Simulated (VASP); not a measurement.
# GaSb (R3m) in VASP: a series of runs, part 3 of 3

VASP 6.6.1. The steps go on from the part before.

## (5) Single point, r2SCAN (epitaxial 111 strain -2.0%)

Input file POSCAR:

```
GaSb
1.0
    0.0603005335      3.0648617554      3.0648617554
    3.0648617554      0.0603005335      3.0648617554
    3.0648617554      3.0648617554      0.0603005335
Ga Sb
1 1
Direct
    0.0013890048      0.0013890048      0.0013890048
    0.2486109952      0.2486109952      0.2486109952
```

Input file INCAR.step1:

```
SYSTEM = GaSb
ALGO = Normal
EDIFF = 1E-4
ENCUT = 520
GGA = PE
ISMEAR = -1
LASPH = .True.
LCHARG = .False.
LREAL = .False.
LWAVE = .True.
NBANDS = 16
NELM = 60
PREC = Accurate
SIGMA = 0.02
```

Input file INCAR.step2:

```
SYSTEM = GaSb
ALGO = Normal
EDIFF = 1E-6
ENCUT = 520
ISIF = 2
ISMEAR = -1
ISTART = 1
LASPH = .True.
LCHARG = .False.
LMIXTAU = .True.
LREAL = .False.
LWAVE = .False.
METAGGA = R2SCAN
NBANDS = 16
NELM = 60
PREC = Accurate
SIGMA = 0.02
```

Input file KPOINTS:

```
k-points
0
Gamma
  8 8 8
  0 0 0
```

On the command line:

```sh
cat potpaw_PBE.64/Ga_d/POTCAR potpaw_PBE.64/Sb/POTCAR > POTCAR
cp INCAR.step1 INCAR
mpirun -np 1 vasp_std > vasp.out
cp INCAR.step2 INCAR
mpirun -np 1 vasp_std > vasp.out
```

It took 2 min on 1 thread of Intel Xeon 8259CL, shared host; peak memory 0.23 GiB.

Results (log left out):

* Free energy: -37.5806 eV
* Pressure: 1.9 GPa
* Band gap on the k mesh: 0.51 eV

Forces in eV/Å, atoms in the order of the input:
```
Ga   0.001  0.001  0.001
Sb  -0.001 -0.001 -0.001
```

Stress tensor (GPa, compression positive):
```
 1.90 -0.92 -0.92
-0.92  1.90 -0.92
-0.92 -0.92  1.90
```

Levels at points of the mesh, in eV from the valence-band top:
```tsv
k point	band 6	band 7	band 8	band 9	band 10	band 11	band 12	band 13
(0.00, 0.00, 0.00)	-12.20	-0.28	0.00	0.00	0.51	2.76	2.97	2.97
(0.50, 0.00, 0.00)	-10.37	-6.78	-1.46	-1.32	0.55	3.85	3.93	6.77
(0.50, 0.50, 0.00)	-9.48	-7.25	-2.98	-2.76	0.95	1.40	9.26	9.32
(0.50, 0.50, 0.50)	-10.53	-6.84	-1.19	-1.19	0.95	4.04	4.04	6.99
```

Caveat: the cell differs from its parent crystal (epitaxial 111 strain -2.0%); semilocal functionals underestimate gaps, and a narrow one can read as zero; the PAW data sets were made with another functional, which shifts forces and pressure a little; spin-orbit coupling is left out, which moves the levels of the heavy elements. A k mesh can miss the band edges.

## (6) The runs side by side

```csv
level,cell,gap on the mesh (eV),pressure (GPa),largest force (eV/Å)
PBE,"a = 4.338 Å, angles 61.3°, 2 atoms, epitaxial 111 strain +2.0%",0.15,0.6,0.03
PBE,"a = 4.342 Å, angles 61.9°, 2 atoms, epitaxial 111 strain +3.0%",0.04,-0.2,0.03
r2SCAN,"a = 4.333 Å, angles 58.1°, 2 atoms, epitaxial 111 strain -3.0%",0.48,3.0,0.01
r2SCAN,"a = 4.335 Å, angles 58.7°, 2 atoms, epitaxial 111 strain -2.0%",0.51,1.9,-
```

Alike in all rows: task single point; potentials or basis VASP PAW PBE potentials, release 64 (Ga_d, Sb); no spin polarisation; k mesh 8 × 8 × 8; cutoff (eV) 520; smearing fermi-dirac 0.02 eV.

Caveats: semilocal functionals underestimate gaps, and a narrow one can read as zero; spin-orbit coupling is left out, which moves the levels of the heavy elements; the PAW data sets were made with another functional, which shifts forces and pressure a little (at least some runs); the smearing spreads over this small gap (at least some runs).

Total energies depend on the potentials used, so only differences within one code and one set of settings carry meaning.
